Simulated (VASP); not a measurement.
A run of VASP 6.6.1 is set up as follows.

File INCAR:

```
ALGO = Fast
EDIFF = 1E-6
ENCUT = 520
GGA = PE
ISIF = 2
ISMEAR = 0
LASPH = T
LCHARG = F
LREAL = F
LWAVE = F
NBANDS = 20
NELM = 60
PREC = Accurate
SIGMA = 0.05
```

Contents of KPOINTS:

```
k-points
0
Gamma
  10 10 10
```

File POSCAR:

```
TaBi
1.0
   -0.0323048247      3.2304824722      3.2304824722
    3.2304824722     -0.0323048247      3.2304824722
    3.1981776475      3.1981776475      0.0000000000
Ta Bi
1 1
Direct
    0.0000000000      0.0000000000      0.0000000000
    0.2500000000      0.2500000000      0.2500000000
```

Potentials or basis: VASP PAW PBE potentials, release 64 (Ta_pv, Bi_d).

The run is started by

```console
$ cat potpaw_PBE.64/Ta_pv/POTCAR potpaw_PBE.64/Bi_d/POTCAR > POTCAR
$ mpirun -np 1 vasp_std > vasp.out
```

Problem. What does it give for the band gap on the k mesh?

Solution. Zero (bands 13 and 14 overlap by 0.28 eV).

Problem. What does it give for the pressure?

Solution. -0.1 GPa.

Problem. Predict the largest force.

Solution. 0.289 eV/Å.

Forces on the atoms (eV/Å):
```
Ta   0.000  0.000 -0.289
Bi   0.000  0.000  0.289
```

Caveat: spin-orbit coupling is left out, which moves the levels of the heavy elements.

Run time: the PBE single point behind this (2 atoms in its input) took 6.3 min of wall time on one MPI rank of AMD EPYC 7R43 (Zen 3). The host was shared with other jobs.
